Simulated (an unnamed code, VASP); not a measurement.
# Ga18HN18: VASP beside the unnamed code

```
Ga N H
1.0
     9.56700    0.00000    0.00000
     0.00000   10.37000    0.00000
     0.00000    0.00000   21.94410
Ga N H
36 36 2
Direct
  0.16667 0.00000 0.11393
  0.00000 0.25000 0.15588
  0.99979 0.00562 0.24148
  0.16644 0.25799 0.28097
  0.16313 0.00297 0.36798
  0.00033 0.27144 0.39697
  0.16667 0.50000 0.11393
  0.00000 0.75000 0.15588
  0.99989 0.50719 0.24143
  0.16904 0.75528 0.28302
  0.16609 0.50734 0.37080
  0.00160 0.76980 0.39706
  0.50000 0.00000 0.11393
  0.33333 0.25000 0.15588
  0.33333 0.00671 0.24073
  0.50023 0.25798 0.28097
  0.50356 0.00297 0.36799
  0.33334 0.27314 0.39555
  0.50000 0.50000 0.11393
  0.33333 0.75000 0.15588
  0.33333 0.50664 0.24140
  0.49763 0.75530 0.28301
  0.50056 0.50734 0.37079
  0.33335 0.75095 0.41655
  0.83333 0.00000 0.11393
  0.66667 0.25000 0.15588
  0.66688 0.00562 0.24148
  0.83334 0.25715 0.28124
  0.83333 0.00386 0.37174
  0.66634 0.27151 0.39697
  0.83333 0.50000 0.11393
  0.66667 0.75000 0.15588
  0.66678 0.50719 0.24144
  0.83333 0.75660 0.28132
  0.83335 0.50453 0.37105
  0.66509 0.76974 0.39706
  0.16667 0.18850 0.11393
  0.00000 0.43850 0.15588
  0.00007 0.19284 0.24274
  0.16646 0.44508 0.28199
  0.16704 0.19076 0.36859
  0.00032 0.44539 0.40810
  0.16667 0.68850 0.11393
  0.00000 0.93850 0.15588
  0.00085 0.69423 0.24291
  0.16793 0.94395 0.28197
  0.16965 0.69486 0.36872
  0.00096 0.94483 0.40869
  0.50000 0.18850 0.11393
  0.33333 0.43850 0.15588
  0.33333 0.19359 0.24270
  0.50021 0.44507 0.28198
  0.49965 0.19078 0.36860
  0.33334 0.44617 0.40708
  0.50000 0.68850 0.11393
  0.33333 0.93850 0.15588
  0.33333 0.69333 0.24220
  0.49875 0.94397 0.28197
  0.49702 0.69485 0.36871
  0.33335 0.94193 0.40692
  0.83333 0.18850 0.11393
  0.66667 0.43850 0.15588
  0.66660 0.19284 0.24274
  0.83333 0.44466 0.28204
  0.83332 0.19169 0.36878
  0.66636 0.44547 0.40811
  0.83333 0.68850 0.11393
  0.66667 0.93850 0.15588
  0.66582 0.69423 0.24291
  0.83333 0.94451 0.28261
  0.83336 0.69226 0.36886
  0.66572 0.94476 0.40868
  0.33329 0.71368 0.48542
  0.33334 0.97676 0.45063
```

Alike in both runs: task single point; functional LDA; k mesh 1 × 1 × 1; occupations gaussian, width 0.03 eV; no spin polarisation.

|  | VASP | unnamed code |
| --- | --- | --- |
| version | VASP 6.6.1 | unnamed code |
| potentials or method | VASP PAW LDA potentials, release 64 (Ga_d, N, H) | scalar-relativistic, plane waves, PAW |
| plane-wave cutoff (eV) | 520 | 420 |
| valence electrons in the cell | 650 | 650 |

|  | VASP | unnamed code | unnamed code less VASP |
| --- | --- | --- | --- |
| rms of the force components (eV/Å) | 0.588 | 0.600 | +0.0120 |

LDA's correlation is that of Perdew and Zunger in VASP and of Perdew and Wang (1992) in the unnamed code.

Cost of the runs:

|  | VASP | unnamed code |
| --- | --- | --- |
| wall time | not given | 8 s |
| run on | 1 core | 8 threads |
| processor | Intel Xeon 8259CL | Intel Xeon Platinum 8375C (Ice Lake) |
| launch command | `mpirun -np 1 vasp_gam > vasp.out` | `dft run input.yaml --threads 8 --pin off --max-ram 15360MiB --backend cpu --events-out ev --progress --plain --runs-dir out` |

Each time is that of a single run on a host shared with other jobs, which can slow it. A time includes anything else that the run computed. The unnamed code was a development build.
